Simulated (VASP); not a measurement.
# BeZn2TeSe2 (P3m1) in VASP: a series of runs, part 2 of 2

VASP 6.6.1.

**3. Single point, PBEsol**

This run uses another cell than the first one, of 22.28 Å³/atom.

The input, INCAR:

```
PREC = Accurate
ENCUT = 520
EDIFF = 1E-6
ISMEAR = -1
SIGMA = 0.05
LREAL = F
LASPH = T
NELM = 120
ALGO = Normal
ISIF = 2
LWAVE = F
LCHARG = F
GGA = PS
NBANDS = 31
GGA_COMPAT = F
```

The input, KPOINTS:

```
regular mesh
0
Gamma
  6 6 3
```

The input, POSCAR:

```
BeZn2TeSe2
1.0
    2.8166860000     -2.8166860000      0.0000000000
    0.0000000000      2.8166860000     -2.8166860000
    5.6166600000      5.6166600000      5.6166600000
Zn Se Be Te
2 2 1 1
Direct
    0.0000000000      0.0000000000      0.0000000000
    0.3333330000      0.6666670000      0.3343250000
    0.0000000000      0.0000000000      0.2507440000
    0.3333330000      0.6666670000      0.5850690000
    0.6666670000      0.3333330000      0.6686500000
    0.6666670000      0.3333330000      0.9171630000
```

Potentials or basis: VASP PAW PBE potentials, release 64 (Zn, Se, Be, Te).

Run with:

```
$ cat potpaw_PBE.64/Zn/POTCAR potpaw_PBE.64/Se/POTCAR potpaw_PBE.64/Be/POTCAR potpaw_PBE.64/Te/POTCAR > POTCAR
$ mpirun -np 1 vasp_std > vasp.out
```

OUTCAR:

```text
PREC = Accurate
   ENCUT = 520
   EDIFF = 1E-6
   ISMEAR = -1
   LREAL = F
   LASPH = T
   NELM = 120
   ISIF = 2
   GGA = PS

 ion  position               nearest neighbor table
   1  0.000  0.000  0.000-   6 2.44   6 2.44   6 2.44   3 2.44
   2  0.333  0.667  0.334-   3 2.44   3 2.44   3 2.44   4 2.44
   3  0.000  0.000  0.251-   2 2.44   2 2.44   2 2.44   1 2.44
   4  0.333  0.667  0.585-   5 2.44   5 2.44   2 2.44   5 2.44
   5  0.667  0.333  0.669-   6 2.42   4 2.44   4 2.44   4 2.44
   6  0.667  0.333  0.917-   5 2.42   1 2.44   1 2.44   1 2.44

  LATTYP: Found a hexagonal cell.
 ALAT       =     3.9833955421
 C/A-ratio  =     2.4422230697

  Lattice vectors:

 A1 = (   2.8166860000,  -2.8166860000,   0.0000000000)
 A2 = (   0.0000000000,   2.8166860000,  -2.8166860000)
 A3 = (   5.6166600000,   5.6166600000,   5.6166600000)

Analysis of symmetry for initial positions (statically):
=====================================================================
 Subroutine PRICEL returns:
[... 172 lines left out ...]

 val. band max:        3.0898594033   @ k =   0.0000   0.0000   0.0000
 cond. band min:       4.5952309228   @ k =   0.0000   0.0000   0.0000
 fundamental gap:      1.5053715196
 Fermi energy:         3.8692705432

 k-point     1 :       0.0000    0.0000    0.0000
  band No.  band energies     occupation
      1     -10.4728      2.00000
      2      -9.8109      2.00000
      3      -9.2246      2.00000
      4      -4.3765      2.00000
      5      -4.3765      2.00000
      6      -4.2183      2.00000
[... 567 lines left out ...]
     30       9.6252      0.00000
     31      10.1683      0.00000

------------------------ aborting loop because EDIFF is reached ----------------------------------------

  FORCE on cell =-STRESS in cart. coord.  units (eV):
  Direction    XX          YY          ZZ          XY          YZ          ZX
  --------------------------------------------------------------------------------------
  -------------------------------------------------------------------------------------
  Total        1.5339871      1.5339871      1.5339871     -0.4634697     -0.4634697     -0.4634697
  in kB       18.3846784     18.3846784     18.3846784     -5.5546366     -5.5546366     -5.5546366
  external PRESSURE =      18.3846784 kB  Pullay stress =       0.0000000 kB

 VOLUME and BASIS-vectors are now :
 -----------------------------------------------------------------------------
  energy-cutoff  :      520.00
  volume of cell :      133.68
      direct lattice vectors                 reciprocal lattice vectors
     2.816686000 -2.816686000  0.000000000     0.236684766 -0.118342383 -0.118342383
     0.000000000  2.816686000 -2.816686000     0.118342383  0.118342383 -0.236684766
     5.616660000  5.616660000  5.616660000     0.059347251  0.059347251  0.059347251

 POSITION                                       TOTAL-FORCE (eV/Angst)
 -----------------------------------------------------------------------------------
      0.00000      0.00000      0.00000         0.633771      0.633771      0.633771
      2.81668      2.81669     -0.00000         0.024929      0.024929      0.024929
      1.40834      1.40834      1.40834         0.063857      0.063857      0.063857
      4.22503      4.22503      1.40834         0.513165      0.513165      0.513165
      5.63337      2.81668      2.81669        -0.459524     -0.459524     -0.459524
      7.02918      4.21250      4.21250        -0.776198     -0.776198     -0.776198
 -----------------------------------------------------------------------------------
    total drift:                                0.000838     -0.000510      0.000839

  FREE ENERGIE OF THE ION-ELECTRON SYSTEM (eV)
  ---------------------------------------------------
  free  energy   TOTEN  =       -21.2338942266 eV

  energy  without entropy=      -21.2338942116  energy(sigma->0) =      -21.23389422
```

OSZICAR:

```text
N       E                     dE             d eps       ncg     rms          rms(c)
DAV:   1     0.291210248127E+03    0.29121E+03   -0.19445E+04  1054   0.148E+03
DAV:   2     0.894514680701E+01   -0.28227E+03   -0.26888E+03  1089   0.329E+02
DAV:   3    -0.210867555702E+02   -0.30032E+02   -0.29561E+02  1303   0.108E+02
DAV:   4    -0.219224857446E+02   -0.83573E+00   -0.83475E+00  1230   0.179E+01
DAV:   5    -0.219334271431E+02   -0.10941E-01   -0.10941E-01  1425   0.199E+00    0.860E+00
DAV:   6    -0.212754458301E+02    0.65798E+00   -0.19014E+00  1415   0.378E+01    0.636E+00
DAV:   7    -0.212391192640E+02    0.36327E-01   -0.97850E-01  1278   0.612E+00    0.243E+00
DAV:   8    -0.212352660066E+02    0.38533E-02   -0.36718E-02  1397   0.227E+00    0.505E-01
DAV:   9    -0.212338640841E+02    0.14019E-02   -0.12709E-02  1393   0.167E+00    0.142E-01
DAV:  10    -0.212338084431E+02    0.55641E-04   -0.13007E-03  1400   0.525E-01    0.826E-02
DAV:  11    -0.212338860539E+02   -0.77611E-04   -0.45839E-04  1420   0.245E-01    0.267E-02
DAV:  12    -0.212338884185E+02   -0.23646E-05   -0.14140E-04  1410   0.164E-01    0.191E-02
DAV:  13    -0.212338923249E+02   -0.39064E-05   -0.14120E-05  1264   0.400E-02    0.962E-03
DAV:  14    -0.212338941708E+02   -0.18459E-05   -0.43695E-06  1216   0.215E-02    0.334E-03
DAV:  15    -0.212338942266E+02   -0.55778E-07   -0.70327E-07   873   0.693E-03
   1 F= -.21233894E+02 E0= -.21233894E+02  d E =-.149911E-07
```

stdout:

```text
POSCAR found type information on POSCAR ZnSeBeTe
 POSCAR found :  4 types and       6 ions
 scaLAPACK will be used
 -----------------------------------------------------------------------------
|                                                                             |
|                                                                             |
|     You enforced a specific xc type in the INCAR file but a different       |
|     I HOPE YOU KNOW WHAT YOU ARE DOING!                                     |
|                                                                             |
 -----------------------------------------------------------------------------

 LDA part: xc-table for (Slater+PW92), standard interpolation
 POSCAR, INCAR and KPOINTS ok, starting setup
 FFT: planning ... GRIDC
 FFT: planning ... GRID_SOFT
 FFT: planning ... GRID
 WAVECAR not read
 entering main loop
```

Run time: 83 s. Hardware: 1 thread of Intel Xeon 8481C, shared host; peak memory 0.28 GiB.

What came out:

| Quantity | Value |
| --- | --- |
| Free energy | -21.2339 eV |
| Pressure | 1.8 GPa |
| Largest force | 1.344 eV/Å |
| Band gap on the k mesh | 1.51 eV |

Forces on the atoms (eV/Å):
```
Zn   0.634  0.634  0.634
Zn   0.025  0.025  0.025
Se   0.064  0.064  0.064
Se   0.513  0.513  0.513
Be  -0.460 -0.460 -0.460
Te  -0.776 -0.776 -0.776
```

Stress tensor (GPa, compression positive):
```
 1.84 -0.56 -0.56
-0.56  1.84 -0.56
-0.56 -0.56  1.84
```

Caveat: the PAW data sets were made with another functional, which shifts forces and pressure a little; spin-orbit coupling is left out, which moves the levels of the heavy elements.
